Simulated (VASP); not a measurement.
Input of a VASP 6.6.1 run:

INCAR

```
  ALGO = Normal
  EDIFF = 1E-6
  ENCUT = 1000
  GGA = PS
  GGA_COMPAT = F
  ISIF = 2
  ISMEAR = 0
  LASPH = T
  LCHARG = F
  LREAL = Auto
  LWAVE = F
  NBANDS = 43
  NELM = 120
  PREC = Accurate
  SIGMA = 0.05
```

File KPOINTS:

```
k-points
0
Gamma
  6 6 6
```

File POSCAR:

```
C
1.0
    0.0000000000      3.5537981836     -3.5537981836
   -3.5537981836      0.0000000000     -3.5537981836
   -3.5537981836      3.5537981836      0.0000000000
C
15
Direct
    0.2500000000      0.7500000000      0.2500000000
    0.7500000000      0.2500000000      0.2500000000
    0.2500000000      0.2500000000      0.2500000000
    0.7500000000      0.7500000000      0.7500000000
    0.2500000000      0.7500000000      0.7500000000
    0.7500000000      0.2500000000      0.7500000000
    0.2500000000      0.2500000000      0.7500000000
    0.8750000000      0.3750000000      0.3750000000
    0.3750000000      0.3750000000      0.3750000000
    0.7990647794      0.7990647794      0.4799954412
    0.3750000000      0.8750000000      0.3750000000
    0.8750000000      0.3750000000      0.8750000000
    0.3750000000      0.3750000000      0.8750000000
    0.8750000000      0.8750000000      0.8750000000
    0.3750000000      0.8750000000      0.8750000000
```

Potentials or basis: VASP PAW PBE potentials, release 64 (C_h).

Command:

```sh
$ cat potpaw_PBE.64/C_h/POTCAR > POTCAR
$ mpirun -np 1 vasp_std > vasp.out
```

(1) What does it give for the band gap on the k mesh?

(2) Predict the largest force.

(3) What does it give for the pressure?

Answers

(1) zero (bands 30 and 31 overlap by 1.30 eV).

(2) 25.571 eV/Å.

(3) 7.6 GPa.

Caveat: the cell differs from its parent crystal (atoms taken out, atom 10 moved 0.125 of the way to it and +0.525 Å across, host rigid); the PAW data sets were made with another functional, which shifts forces and pressure a little.

Time and hardware: the PBEsol single point behind this (15 atoms in its input) took 11 min on one MPI rank of Intel Xeon 6975P-C (Granite Rapids). The machine was shared with other jobs, which can slow a run.
